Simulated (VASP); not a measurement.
Wanted: the native input for a VASP 6.6.1 run.

```yaml
Task: single point
Functional: PBEsol
Potentials_or_basis: VASP PAW PBE potentials, release 64 (Si, N)
Cutoff: 520 eV
k_mesh: 6 × 6 × 4
Occupations: gaussian, width 0.02 eV
Spin: no spin polarisation
Dipole_correction: no
Further_INCAR_settings: LREAL = Auto; ALGO = Fast; EDIFF = 1e-06; NBANDS = 84
```

The structure of Si3N4 lies in POSCAR:

```
Si3N4
1.0
    7.7712327430      0.0000000000      0.0000000000
   -3.8856163715      6.7300849742      0.0000000000
    0.0000000000      0.0000000000      5.6334481312
Si N
12 16
Direct
    0.0825020043      0.5707627296      0.1961761200
    0.4882607253      0.9174979957      0.1961761200
    0.9140818231      0.1675216591      0.9887804381
    0.5707627296      0.0825020043      0.6961761200
    0.0859181769      0.2534398360      0.4887804381
    0.1675216591      0.9140818231      0.4887804381
    0.4292372704      0.5117392747      0.1961761200
    0.7465601640      0.8324783409      0.4887804381
    0.9174979957      0.4882607253      0.6961761200
    0.5117392747      0.4292372704      0.6961761200
    0.8324783409      0.7465601640      0.9887804381
    0.2534398360      0.0859181769      0.9887804381
    0.3442414741      0.3895063598      0.4688977713
    0.0452648857      0.6557585259      0.4688977713
    0.3895063598      0.3442414741      0.9688977713
    0.6104936402      0.9547351143      0.4688977713
    0.0000000000      0.0000000000      0.9895832154
    0.9960610739      0.3151285645      0.7351037071
    0.0000000000      0.0000000000      0.4895832154
    0.6666666667      0.3333333333      0.6396703550
    0.6809325094      0.6848714355      0.2351037071
    0.6557585259      0.0452648857      0.9688977713
    0.9547351143      0.6104936402      0.9688977713
    0.3333333333      0.6666666667      0.1396703550
    0.0039389261      0.3190674906      0.2351037071
    0.3190674906      0.0039389261      0.7351037071
    0.6848714355      0.6809325094      0.7351037071
    0.3151285645      0.9960610739      0.2351037071
```

The input as run:

INCAR

```
ALGO = Fast ; EDIFF = 1E-6
ENCUT = 520 ; GGA = PS
ISIF = 2 ; ISMEAR = 0
LASPH = T ; LCHARG = F
LREAL = Auto ; LWAVE = F
NBANDS = 84 ; NELM = 100
PREC = Accurate ; SIGMA = 0.02
```

KPOINTS

```
k-points
0
Gamma
  6 6 4
```

Potentials or basis: VASP PAW PBE potentials, release 64 (Si, N).

Command:

```console
$ cat potpaw_PBE.64/Si/POTCAR potpaw_PBE.64/N/POTCAR > POTCAR
$ mpirun -np 1 vasp_std > vasp.out
```

It gave:

* Pressure: 0.2 GPa
* Largest force: 0.013 eV/Å
* Band gap on the k mesh: 4.54 eV (least direct gap 4.61 eV)

Caveat: the PAW data sets were made with another functional, which shifts forces and pressure a little.

Run time: 11 min on 1 thread of AMD EPYC 9R45 96-Core Processor (Zen 5), with other jobs on the host, peak memory 0.56 GiB.
